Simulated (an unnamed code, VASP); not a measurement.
One calculation of Y2SiClF, two programs

The input INCAR:

```
SYSTEM = Y2SiClF
PREC = Accurate ; ENCUT = 520
EDIFF = 1E-6 ; ISMEAR = 0
SIGMA = 0.1 ; LREAL = .False.
LASPH = .True. ; NELM = 80
ALGO = Normal ; ISIF = 2
LWAVE = .False. ; LCHARG = .False.
GGA = PE ; NBANDS = 28
```

The input KPOINTS:

```
regular mesh
0
Gamma
  6 6 2
  0 0 0
```

Contents of POSCAR:

```
Y2SiClF
1.0
    4.0185000000      0.0000000000      0.0000000000
   -2.0092500000      3.4801230900      0.0000000000
    0.0000000000      0.0000000000      8.7006830300
Y Si Cl F
2 1 1 1
Direct
    0.0000000000      0.0000000000      0.0000000000
    0.3333333300      0.6666666700      0.3238539700
    0.0000000000      0.0000000000      0.5770447000
    0.6666666700      0.3333333300      0.5140930300
    0.0000000000      0.0000000000      0.7515137600
```

Input for the unnamed code:

```yaml
crystal:
  lattice:
    - [4.0185, 0.0, 0.0]
    - [-2.00925, 3.48012309, 0.0]
    - [0.0, 0.0, 8.70068303]
  atoms:
    - { symbol: "Y", position: [0.0, 0.0, 0.0] }
    - { symbol: "Y", position: [0.33333333, 0.66666667, 0.32385397] }
    - { symbol: Si, position: [0.0, 0.0, 0.5770447] }
    - { symbol: Cl, position: [0.66666667, 0.33333333, 0.51409303] }
    - { symbol: F, position: [0.0, 0.0, 0.75151376] }
basis:
  ecutwfc: 420
kpoints:
  mp_grid: { grid: [6, 6, 2] }
hamiltonian:
  xc: pbe
scf:
  occupations: { method: gaussian, width: 0.1 }
  lower_state_search: "off"
output:
  forces: true
  stress: true
  eigenvalues: true
```

Alike in both runs: task single point; functional PBE; k mesh 6 × 6 × 2; occupations gaussian, width 0.1 eV; no spin polarisation.

|  | VASP | unnamed code |
| --- | --- | --- |
| version | VASP 6.6.1 | unnamed code |
| potentials or method | VASP PAW PBE potentials, release 64 (Y_sv, Si, Cl, F) | scalar-relativistic, plane waves, PAW |
| plane-wave cutoff (eV) | 520 | 420 |
| valence electrons in the cell | 40 | 40 |

```csv
,VASP,unnamed code,unnamed code less VASP
gap on the k mesh at the Fermi level (eV),none,none,-
pressure (GPa),9.6,9.4,-0.18
"traceless stress, the component that is largest in VASP (GPa)",7.39,7.15,-0.248
rms of the force components (eV/Å),2.394,2.296,-0.0978
```

Atom by atom the forces differ by 0.103 eV/Å (rms over components). A gap of «none» marks a metal or a gap that the smearing closes.

The k mesh is coarse, so the values compare programs but aren't converged.

Run times:

- unnamed code: 9.2 s of wall time on 1 thread of an Intel Xeon at 2.5 GHz (Skylake/Cascade Lake), started by `dft run input.yaml --threads 1 --pin off --max-ram 2560MiB --backend cpu --events-out ev --progress --plain --runs-dir out`.

Each time is that of a single run on a shared host, so it is rough. A run may also have computed things that aren't shown. The unnamed code was a development build.
